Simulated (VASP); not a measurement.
**TiHSe2: single point with PBE+D3(BJ)**

System: TiHSe2, a slab with vacuum.

```
Ti Se H
1.0
     3.48411    0.00000    0.00000
    -1.74205    3.01732    0.00000
     0.00000    0.00000   20.12850
Ti Se H
1 2 1
Direct
  0.00000 0.00000 0.27644
  0.33333 0.66667 0.35415
  0.66667 0.33333 0.19872
  0.00000 0.00000 0.45699
```

```
Program             : VASP 6.6.1
Task                : single point
Functional          : PBE
Dispersion          : D3(BJ)
Potentials or basis : VASP PAW PBE potentials, release 64 (Ti_sv, Se, H)
Cutoff              : 400 eV
k mesh              : 9 × 9 × 1
Occupations         : gaussian, width 0.1 eV
Spin                : collinear spin
Starting moments    : [0.0, 0.0, 0.0, 1.0] μB
```

| Quantity | Value |
| --- | --- |
| Largest force | 0.059 eV/Å |
| Band gap on the k mesh | zero (filled and empty bands overlap) |
| Net moment | 1.03 μB per cell |
| Site moments | Ti +0.08; Se +0.01; H +0.36 μB |
| Valence electrons inside the program's atomic spheres | Ti 10.18; Se 3.86, 3.87; H 0.38 |
| Dispersion energy per atom | -0.253 eV |

Forces on the atoms (eV/Å):
```
Ti   0.000  0.000 -0.051
Se   0.000  0.000  0.059
Se   0.000  0.000  0.006
H    0.000  0.000 -0.015
```

Levels at points of the mesh, in eV from the Fermi level:
Spin up:
```tsv
k point	band 10	band 11	band 12	band 13	band 14	band 15	band 16	band 17
(0.00, 0.00, 0.00)	-2.05	-0.59	0.56	0.56	0.66	0.66	0.99	3.63
```
Spin down:
```tsv
k point	band 8	band 9	band 10	band 11	band 12	band 13	band 14	band 15	band 16	band 17
(0.00, 0.00, 0.00)	-2.00	-2.00	-1.75	0.62	0.62	0.67	0.67	0.76	2.45	3.67
```

It took 4.8 min on 1 thread of Intel Xeon 8259CL (shared host), peak memory 0.37 GiB.
